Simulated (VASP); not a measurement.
Set up this calculation in VASP 6.6.1, as the native input.

```yaml
Task: single point
Functional: LDA
Potentials_or_basis: VASP PAW PBE potentials, release 64 (Dy, O)
Cutoff: 600 eV
k_mesh: 7 × 7 × 7
Occupations: gaussian, width 0.05 eV
Spin: no spin polarisation
Hubbard_terms: Dy f U = 1.0 eV
Dipole_correction: no
Further_INCAR_settings: ALGO = Normal; EDIFF = 1e-06; NBANDS = 20
```

The structure of DyO lies in POSCAR:

```
DyO
1.0
    2.7706558700      0.0000000000      0.0000000000
    0.0000000000      2.7706558700      0.0000000000
    0.0000000000      0.0000000000      2.7706558700
Dy O
1 1
Direct
    0.0000000000      0.0000000000      0.0000000000
    0.5000000000      0.5000000000      0.5000000000
```

These files were run (other wordings do the same):

INCAR

```
SYSTEM = DyO
ALGO = Normal
EDIFF = 1E-6
ENCUT = 600
GGA = CA
GGA_COMPAT = .FALSE.
ISIF = 2
ISMEAR = 0
LASPH = .TRUE.
LCHARG = .FALSE.
LDAU = .TRUE.
LDAUJ = 0 0
LDAUL = 3 -1
LDAUPRINT = 1
LDAUTYPE = 2
LDAUU = 1 0
LMAXMIX = 6
LREAL = .FALSE.
LWAVE = .FALSE.
NBANDS = 20
NELM = 200
PREC = Accurate
SIGMA = 0.05
```

KPOINTS

```
k-points
0
G
  7 7 7
  0 0 0
```

Potentials or basis: VASP PAW PBE potentials, release 64 (Dy, O).

Run with:

```sh
$ cat potpaw_PBE.64/Dy/POTCAR potpaw_PBE.64/O/POTCAR > POTCAR
$ mpirun -np 1 vasp_std > vasp.out
```

It gave:

```
Pressure               : 23.7 GPa
Band gap on the k mesh : zero (bands 13 and 14 overlap by 0.21 eV)
```

Caveat: the cell stands under pressure; the PAW data sets were made with another functional, which shifts forces and pressure a little; spin-orbit coupling is left out, which moves the levels of the heavy elements; the run has no spin polarisation; U without spin polarisation on a metal has little footing.

It took 16 s on 1 thread of Intel Xeon 8481C, on a shared host, peak memory 0.14 GiB.
